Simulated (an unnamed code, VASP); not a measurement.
Two plane-wave programs on As

```
As
1.0
     1.79376   -2.57176    0.00000
     1.79376    2.57176    0.00000
     0.00000    0.00000    2.64356
As
1
Cartesian
  0.0000 0.0000 0.0000
```

Alike in both runs: task relaxation of cell and atoms; functional PBE; k mesh 6 × 6 × 6; occupations gaussian, width 0.1 eV; no spin polarisation.

```csv
,VASP,unnamed code
version,VASP 6.6.1,unnamed code
potentials or method,"VASP PAW PBE potentials, release 64 (As), cutoff 600 eV","scalar-relativistic, plane waves, PAW"
valence electrons in the cell,5,15
```

VASP gave:

| Property | Result |
| --- | --- |
| gap on the k mesh at the Fermi level, each at its own relaxed structure (eV) | none |
| relaxed volume (Å³/atom) | 20.71 |
| relaxed length of the cell vector where the two differ most in proportion (Å) | 2.749 |

What did the unnamed code give for the same quantities?

gap on the k mesh at the Fermi level, each at its own relaxed structure (eV): none; relaxed volume (Å³/atom): 20.73; relaxed length of the cell vector where the two differ most in proportion (Å): 2.750.

A gap of «none» marks a metal or a gap that the smearing closes. VASP's potentials hold 5 valence electrons a cell and the unnamed code's 15, so a difference there can come from the potentials and not from the codes.

The k mesh is coarse, so the values compare programs but aren't converged. Noted on VASP's run: the volume moved by over 15 %.

Cost of the runs:

- unnamed code: 19 s of wall time on 1 thread of an Intel Xeon at 2.5 GHz (Skylake/Cascade Lake), started by `dft run input.yaml --threads 1 --pin off --max-ram 2560MiB --backend cpu --events-out ev --progress --plain --runs-dir out`.

Each run was timed once on a shared host, so it is rough. The unnamed code's time covers its whole relaxation, of 8 steps. The unnamed code was a development build.
